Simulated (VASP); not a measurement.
# Be2BH6 (Fm-3m) in VASP: a series of runs

Runs on Be2BH6. Level: PBE. Tasks: single point.

Program: VASP 6.6.1. These are calculated values, not measurements. Logs are shortened: lines on timing, memory, paths and dates and some standing lists are left out, and cuts for length are marked.

## Step 1: The cell of the first run

The structure is cubic, space group Fm-3m (No. 225). The conventional cell has a = 5.574 Å, b = 5.574 Å, c = 5.574 Å, α = 90.00°, β = 90.00°, γ = 90.00°. Be (site symmetry -43m) has 12 H at 1.97 Å and 4 B at 2.41 Å within 2.6 Å. Within 1.9 Å of B (site symmetry m-3m) lie 6 H at 1.45 Å. Within 2.1 Å of H (site symmetry 4mm) lie 1 B at 1.45 Å and 8 H at 1.90 to 2.05 Å and 4 Be at 1.97 Å.

## Step 2: Single point, PBE (atoms taken out)

INCAR reads:

```
ALGO = Normal ; EDIFF = 1E-6
ENCUT = 600 ; GGA = PE
GGA_COMPAT = F ; ISIF = 2
ISMEAR = 0 ; LASPH = T
LCHARG = F ; LREAL = F
LWAVE = F ; NBANDS = 16
NELM = 120 ; PREC = Accurate
SIGMA = 0.1
```

KPOINTS reads:

```
k-points
0
Gamma
  6 6 6
```

POSCAR reads:

```
Be2BH6
1.0
    0.0000000000      2.7870074127      2.7870074127
    2.7870074127      0.0000000000      2.7870074127
    2.7870074127      2.7870074127      0.0000000000
Be B H
2 1 6
Direct
    0.2500000000      0.2500000000      0.2500000000
    0.7500000000      0.7500000000      0.7500000000
    0.0000000000      0.0000000000      0.0000000000
    0.7403976478      0.2596023522      0.2596023522
    0.2596023522      0.7403976478      0.7403976478
    0.2596023522      0.7403976478      0.2596023522
    0.7403976478      0.2596023522      0.7403976478
    0.2596023522      0.2596023522      0.7403976478
    0.7403976478      0.7403976478      0.2596023522
```

Potentials or basis: VASP PAW PBE potentials, release 64 (Be, B, H).

Started as:

```bash
$ cat potpaw_PBE.64/Be/POTCAR potpaw_PBE.64/B/POTCAR potpaw_PBE.64/H/POTCAR > POTCAR
$ mpirun -np 1 vasp_std > vasp.out
```

OUTCAR:

```text
EDIFF = 1E-6
   ENCUT = 600
   GGA = PE
   ISIF = 2
   ISMEAR = 0
   LASPH = T
   LREAL = F
   NELM = 120
   PREC = Accurate

 ion  position               nearest neighbor table
   1  0.250  0.250  0.250-
   2  0.750  0.750  0.750-
   3  0.000  0.000  0.000-   4 1.45   5 1.45   6 1.45   7 1.45   8 1.45   9 1.45
   4  0.740  0.260  0.260-   3 1.45
   5  0.260  0.740  0.740-   3 1.45
   6  0.260  0.740  0.260-   3 1.45
   7  0.740  0.260  0.740-   3 1.45
   8  0.260  0.260  0.740-   3 1.45
   9  0.740  0.740  0.260-   3 1.45

  LATTYP: Found a face centered cubic cell.
 ALAT       =     5.5740148254

  Lattice vectors:

 A1 = (   0.0000000000,   2.7870074127,   2.7870074127)
 A2 = (   2.7870074127,   0.0000000000,   2.7870074127)
 A3 = (   2.7870074127,   2.7870074127,   0.0000000000)

Analysis of symmetry for initial positions (statically):
=====================================================================
 Subroutine PRICEL returns:
 Original cell was already a primitive cell.

 Routine SETGRP: Setting up the symmetry group for a
 face centered cubic supercell.

 Subroutine GETGRP returns: Found 48 space group operations
 (whereof 48 operations were pure point group operations)
 out of a pool of 48 trial point group operations.

The static configuration has the point symmetry O_h .

Analysis of symmetry for dynamics (positions and initial velocities):
=====================================================================
 Subroutine PRICEL returns:
 Original cell was already a primitive cell.

 Routine SETGRP: Setting up the symmetry group for a
 face centered cubic supercell.

 Subroutine GETGRP returns: Found 48 space group operations
 (whereof 48 operations were pure point group operations)
 out of a pool of 48 trial point group operations.

The dynamic configuration has the point symmetry O_h .

 Subroutine INISYM returns: Found 48 space group operations
 (whereof 48 operations are pure point group operations),
 and found     1 'primitive' translations

----------------------------------------------------------------------------------------

[... 100 lines left out ...]
   NSW    =      0    number of steps for IOM
   IBRION =     -1    ionic relax: 0-MD 1-quasi-New 2-CG
   NFREE  =      0    steps in history (QN), initial steepest desc. (CG)
   ISIF   =      2    stress and relaxation
   ISYM   =      2    0-nonsym 1-usesym 2-fastsym
   POTIM  = 0.5000    time-step for ionic-motion
   TEBEG  =    0.0;   TEEND  =   0.0 temperature during run
   PSTRESS=    0.0 pullay stress
   NELECT =      13.0000    total number of electrons
   NUPDOWN=      -1.0000    fix difference up-down
   EMIN   =  10.00;   EMAX   =-10.00  energy-range for DOS
   EFERMI =   0.00;   METHOD = LEGACY
   ISMEAR =     0;   SIGMA  =   0.10  broadening in eV -4-tet -1-fermi 0-gaus
   EFERMI_NEDOS =   21; number of points for ismear=-14 and -15
   IALGO  =     38    algorithm
   IMIX   =      4    mixing-type and parameters
     AMIX     =   0.40;   BMIX     =  1.00
     AMIX_MAG =   1.60;   BMIX_MAG =  1.00
  volume/ion in A,a.u.               =       4.81        32.46
  Fermi-wavevector in a.u.,A,eV,Ry     =   1.096246  2.071604 16.350859  1.201754
  Thomas-Fermi vector in A             =   2.232584
   LORBIT       =      0    0 simple, 1 ext, 2 COOP (PROOUT), +10 PAW based schemes
   GGA     = PE    functional components
   LHFCALC =     F    Hartree Fock is set to
   AEXX    =    0.0000 exact exchange contribution
   IVDW    =     0    specifies the selected vdW correction
   LEPSILON=     F    determine dielectric tensor
   LRPA    =     F    only Hartree local field effects (RPA)
 non-spin polarized calculation
 Gauss-broadening in eV      SIGMA  =   0.10
  energy-cutoff  :      600.00
  volume of cell :       43.30
 maximum number of plane-waves:      1464
   NGX = 15   NGY = 15   NGZ = 15

 number of electron      12.9999998 magnetization

 Free energy of the ion-electron system (eV)
  ---------------------------------------------------
  ext. energy  EPLUGINS =         0.00000000
  ---------------------------------------------------
  free energy    TOTEN  =       -27.39936527 eV

  energy without entropy =      -27.39003392  energy(sigma->0) =      -27.39469960

 E-fermi :   5.8143     XC(G=0): -10.6686

 val. band max:        5.7497081281   @ k =   0.5000   0.3333   0.0000
 cond. band min:       5.8491618843   @ k =   0.1667   0.0000   0.0000
 fundamental gap:      0.0994537562
 Fermi energy:         5.8142589576

 k-point     1 :       0.0000    0.0000    0.0000
  band No.  band energies     occupation
      1      -9.7606      2.00000
      2      -0.5038      2.00000
      3      -0.5038      2.00000
      4      -0.5038      2.00000
      5       5.0406      2.00000
      6       5.0406      2.00000
[... 281 lines left out ...]
      3      -4.1460      2.00000
      4      -3.3498      2.00000
      5       1.0808      2.00000
      6       4.8947      2.00000
[... 8 lines left out ...]
     15      14.7223      0.00000
     16      15.0196      0.00000

------------------------ aborting loop because EDIFF is reached ----------------------------------------

  FORCE on cell =-STRESS in cart. coord.  units (eV):
  Direction    XX          YY          ZZ          XY          YZ          ZX
  --------------------------------------------------------------------------------------
  -------------------------------------------------------------------------------------
  Total       -0.0683664     -0.0683664     -0.0683664      0.0000000      0.0000000      0.0000000
  in kB       -2.5299309     -2.5299309     -2.5299309      0.0000000      0.0000000      0.0000000
  external PRESSURE =      -2.5299309 kB  Pullay stress =       0.0000000 kB

 VOLUME and BASIS-vectors are now :
 -----------------------------------------------------------------------------
  energy-cutoff  :      600.00
  volume of cell :       43.30
      direct lattice vectors                 reciprocal lattice vectors
     0.000000000  2.787007413  2.787007413    -0.179403900  0.179403900  0.179403900
     2.787007413  0.000000000  2.787007413     0.179403900 -0.179403900  0.179403900
     2.787007413  2.787007413  0.000000000     0.179403900  0.179403900 -0.179403900

 POSITION                                       TOTAL-FORCE (eV/Angst)
 -----------------------------------------------------------------------------------
      1.39350      1.39350      1.39350         0.000000      0.000000      0.000000
      4.18051      4.18051      4.18051         0.000000      0.000000      0.000000
      0.00000      0.00000      0.00000         0.000000      0.000000     -0.000000
      1.44703      2.78701      2.78701        -0.016831      0.000000      0.000000
      4.12699      2.78701      2.78701         0.016831      0.000000      0.000000
      2.78701      1.44703      2.78701         0.000000     -0.016831      0.000000
      2.78701      4.12699      2.78701         0.000000      0.016831      0.000000
      2.78701      2.78701      1.44703         0.000000      0.000000     -0.016831
      2.78701      2.78701      4.12699         0.000000      0.000000      0.016831
 -----------------------------------------------------------------------------------
    total drift:                               -0.000000     -0.000000     -0.000000

  FREE ENERGIE OF THE ION-ELECTRON SYSTEM (eV)
  ---------------------------------------------------
  free  energy   TOTEN  =       -27.3993652731 eV

  energy  without entropy=      -27.3900339244  energy(sigma->0) =      -27.39469960
```

OSZICAR:

```text
N       E                     dE             d eps       ncg     rms          rms(c)
DAV:   1     0.437089892065E+01    0.43709E+01   -0.59133E+03   512   0.772E+02
DAV:   2    -0.270335556402E+02   -0.31404E+02   -0.28967E+02   720   0.131E+02
DAV:   3    -0.281797966276E+02   -0.11462E+01   -0.11414E+01   600   0.217E+01
DAV:   4    -0.281839943103E+02   -0.41977E-02   -0.41926E-02   688   0.152E+00
DAV:   5    -0.281840389077E+02   -0.44597E-04   -0.44595E-04   600   0.121E-01    0.536E+00
DAV:   6    -0.275403844032E+02    0.64365E+00   -0.51109E-01   664   0.364E+00    0.281E+00
DAV:   7    -0.274057136414E+02    0.13467E+00   -0.20382E-01   664   0.241E+00    0.661E-01
DAV:   8    -0.274002657429E+02    0.54479E-02   -0.98044E-03   688   0.678E-01    0.285E-01
DAV:   9    -0.273994852334E+02    0.78051E-03   -0.24750E-03   568   0.312E-01    0.916E-02
DAV:  10    -0.273993607875E+02    0.12445E-03   -0.11134E-04   688   0.665E-02    0.253E-02
DAV:  11    -0.273993682911E+02   -0.75036E-05   -0.32709E-05   648   0.313E-02    0.115E-02
DAV:  12    -0.273993652185E+02    0.30726E-05   -0.36593E-06   600   0.104E-02    0.160E-03
DAV:  13    -0.273993652731E+02   -0.54634E-07   -0.29439E-07   336   0.345E-03
   1 F= -.27399365E+02 E0= -.27394700E+02  d E =-.933135E-02
```

Wall time 9.3 s (1 thread of Intel Xeon 8481C, shared host); peak memory 0.17 GiB.

What came out:

* Free energy: -27.3994 eV
* Pressure: -0.3 GPa
* Largest force: 0.017 eV/Å
* Band gap on the k mesh: zero (an odd number of electrons rules out a gap without spin polarisation)

Forces on the atoms (eV/Å):
```
Be   0.000  0.000  0.000
Be   0.000  0.000  0.000
B    0.000  0.000  0.000
H   -0.017  0.000  0.000
H    0.017  0.000  0.000
H    0.000 -0.017  0.000
H    0.000  0.017  0.000
H    0.000  0.000 -0.017
H    0.000  0.000  0.017
```

Caveat: the cell differs from its parent crystal (atoms taken out); an odd number of electrons without spin polarisation forces a metal; a magnetic or distorted state may lie lower.

## Step 3: Single point, PBE (atoms taken out)

INCAR reads:

```
SYSTEM = Be2BH6
PREC = Accurate
ENCUT = 600
EDIFF = 1E-6
ISMEAR = 0
SIGMA = 0.1
LREAL = .False.
LASPH = .True.
NELM = 120
ALGO = Normal
ISIF = 2
LWAVE = .False.
LCHARG = .False.
GGA = PE
NBANDS = 16
GGA_COMPAT = .False.
```

KPOINTS reads:

```
Automatic mesh
0
Gamma
  4 4 4
  0 0 0
```

POSCAR reads:

```
Be2BH6
1.0
    0.0000000000      2.8064719362      2.8064719362
    2.8064719362      0.0000000000      2.8064719362
    2.8064719362      2.8064719362      0.0000000000
Be B H
2 1 6
Direct
    0.2500000000      0.2500000000      0.2500000000
    0.7500000000      0.7500000000      0.7500000000
    0.0000000000      0.0000000000      0.0000000000
    0.7419835953      0.2580164047      0.2580164047
    0.2580164047      0.7419835953      0.7419835953
    0.2580164047      0.7419835953      0.2580164047
    0.7419835953      0.2580164047      0.7419835953
    0.2580164047      0.2580164047      0.7419835953
    0.7419835953      0.7419835953      0.2580164047
```

Potentials or basis: VASP PAW PBE potentials, release 64 (Be, B, H).

Started as:

```bash
$ cat potpaw_PBE.64/Be/POTCAR potpaw_PBE.64/B/POTCAR potpaw_PBE.64/H/POTCAR > POTCAR
$ mpirun -np 1 vasp_std > vasp.out
```

OUTCAR:

```text
SYSTEM = Be2BH6
   PREC = Accurate
   ENCUT = 600
   EDIFF = 1E-6
   ISMEAR = 0
   LREAL = .False.
   LASPH = .True.
   NELM = 120
   ISIF = 2
   GGA = PE

 ion  position               nearest neighbor table
   1  0.250  0.250  0.250-
   2  0.750  0.750  0.750-
   3  0.000  0.000  0.000-   4 1.45   5 1.45   6 1.45   7 1.45   8 1.45   9 1.45
   4  0.742  0.258  0.258-   3 1.45
   5  0.258  0.742  0.742-   3 1.45
   6  0.258  0.742  0.258-   3 1.45
   7  0.742  0.258  0.742-   3 1.45
   8  0.258  0.258  0.742-   3 1.45
   9  0.742  0.742  0.258-   3 1.45

  LATTYP: Found a face centered cubic cell.
 ALAT       =     5.6129438724

  Lattice vectors:

 A1 = (   0.0000000000,   2.8064719362,   2.8064719362)
 A2 = (   2.8064719362,   0.0000000000,   2.8064719362)
 A3 = (   2.8064719362,   2.8064719362,   0.0000000000)

Analysis of symmetry for initial positions (statically):
=====================================================================
 Subroutine PRICEL returns:
 Original cell was already a primitive cell.

[... 177 lines left out ...]
      3      -0.6156      2.00000
      4      -0.6156      2.00000
      5       4.8836      2.00000
      6       4.8836      2.00000
[... 129 lines left out ...]
      3      -3.8441      2.00000
      4      -3.8441      2.00000
      5       2.1165      2.00000
      6       3.5362      2.00000
[... 8 lines left out ...]
     15      14.8309      0.00000
     16      14.9009      0.00000

------------------------ aborting loop because EDIFF is reached ----------------------------------------

  FORCE on cell =-STRESS in cart. coord.  units (eV):
  Direction    XX          YY          ZZ          XY          YZ          ZX
  --------------------------------------------------------------------------------------
  -------------------------------------------------------------------------------------
  Total       -0.0983788     -0.0983788     -0.0983788      0.0000000      0.0000000     -0.0000000
  in kB       -3.5653339     -3.5653339     -3.5653339      0.0000000      0.0000000     -0.0000000
  external PRESSURE =      -3.5653339 kB  Pullay stress =       0.0000000 kB

 VOLUME and BASIS-vectors are now :
 -----------------------------------------------------------------------------
  energy-cutoff  :      600.00
  volume of cell :       44.21
      direct lattice vectors                 reciprocal lattice vectors
     0.000000000  2.806471936  2.806471936    -0.178159629  0.178159629  0.178159629
     2.806471936  0.000000000  2.806471936     0.178159629 -0.178159629  0.178159629
     2.806471936  2.806471936  0.000000000     0.178159629  0.178159629 -0.178159629

 POSITION                                       TOTAL-FORCE (eV/Angst)
 -----------------------------------------------------------------------------------
      1.40324      1.40324      1.40324        -0.000000     -0.000000      0.000000
      4.20971      4.20971      4.20971        -0.000000     -0.000000     -0.000000
      0.00000      0.00000      0.00000        -0.000000     -0.000000      0.000000
      1.44823      2.80647      2.80647        -0.004231     -0.000000      0.000000
      4.16471      2.80647      2.80647         0.004231     -0.000000      0.000000
      2.80647      1.44823      2.80647         0.000000     -0.004231      0.000000
      2.80647      4.16471      2.80647         0.000000      0.004231      0.000000
      2.80647      2.80647      1.44823         0.000000     -0.000000     -0.004231
      2.80647      2.80647      4.16471         0.000000     -0.000000      0.004231
 -----------------------------------------------------------------------------------
    total drift:                               -0.000000     -0.000000     -0.000000

  FREE ENERGIE OF THE ION-ELECTRON SYSTEM (eV)
  ---------------------------------------------------
  free  energy   TOTEN  =       -27.3938152899 eV

  energy  without entropy=      -27.3745275411  energy(sigma->0) =      -27.38417142
```

OSZICAR:

```text
N       E                     dE             d eps       ncg     rms          rms(c)
DAV:   1     0.415772379611E+01    0.41577E+01   -0.58024E+03   256   0.781E+02
DAV:   2    -0.270362579452E+02   -0.31194E+02   -0.28943E+02   344   0.135E+02
DAV:   3    -0.282320742043E+02   -0.11958E+01   -0.11882E+01   296   0.215E+01
DAV:   4    -0.282372402519E+02   -0.51660E-02   -0.51569E-02   336   0.158E+00
DAV:   5    -0.282373018503E+02   -0.61598E-04   -0.61597E-04   296   0.133E-01    0.551E+00
DAV:   6    -0.275173314023E+02    0.71997E+00   -0.60735E-01   336   0.390E+00    0.250E+00
DAV:   7    -0.274019391972E+02    0.11539E+00   -0.20195E-01   304   0.238E+00    0.792E-01
DAV:   8    -0.273951884447E+02    0.67508E-02   -0.23804E-02   328   0.980E-01    0.250E-01
DAV:   9    -0.273941887719E+02    0.99967E-03   -0.84395E-04   280   0.208E-01    0.130E-01
DAV:  10    -0.273938206070E+02    0.36816E-03   -0.10312E-03   328   0.176E-01    0.258E-02
DAV:  11    -0.273938173214E+02    0.32856E-05   -0.73399E-05   280   0.551E-02    0.110E-02
DAV:  12    -0.273938151874E+02    0.21340E-05   -0.55429E-06   328   0.137E-02    0.117E-03
DAV:  13    -0.273938152899E+02   -0.10249E-06   -0.44934E-07   144   0.439E-03
   1 F= -.27393815E+02 E0= -.27384171E+02  d E =-.192877E-01
```

It took 7.8 s on 1 thread of Intel Xeon 8481C, shared host; peak memory 0.17 GiB.

What came out:

```
Free energy            : -27.3938 eV
Pressure               : -0.4 GPa
Largest force          : 0.004 eV/Å
Band gap on the k mesh : zero (an odd number of electrons rules out a gap without spin polarisation)
```

Forces in eV/Å, atoms in the order of the input:
```
Be   0.000  0.000  0.000
Be   0.000  0.000  0.000
B    0.000  0.000  0.000
H   -0.004  0.000  0.000
H    0.004  0.000  0.000
H    0.000 -0.004  0.000
H    0.000  0.004  0.000
H    0.000  0.000 -0.004
H    0.000  0.000  0.004
```

Levels at points of the mesh, in eV from the Fermi level:
| k point | band 2 | band 3 | band 4 | band 5 | band 6 | band 7 | band 8 | band 9 | band 10 | band 11 |
| --- | --- | --- | --- | --- | --- | --- | --- | --- | --- | --- |
| (0.00, 0.00, 0.00) | -6.28 | -6.28 | -6.28 | -0.78 | -0.78 | -0.78 | -0.43 | -0.24 | -0.24 | 2.47 |
| (0.50, 0.00, 0.00) | -11.73 | -6.54 | -6.54 | -3.73 | -3.73 | -0.64 | 1.13 | 4.73 | 4.73 | 4.75 |
| (0.50, 0.50, 0.00) | -10.20 | -8.54 | -8.54 | -6.91 | -1.76 | 1.20 | 5.01 | 5.01 | 5.12 | 6.08 |

Caveat: the k points lie up to 0.48 Å⁻¹ apart, too coarse for converged energies and pressures of a metal; the cell differs from its parent crystal (atoms taken out); an odd number of electrons without spin polarisation forces a metal; a magnetic or distorted state may lie lower.

The gap in the log of VASP goes by the Fermi energy; the results here count the filled bands.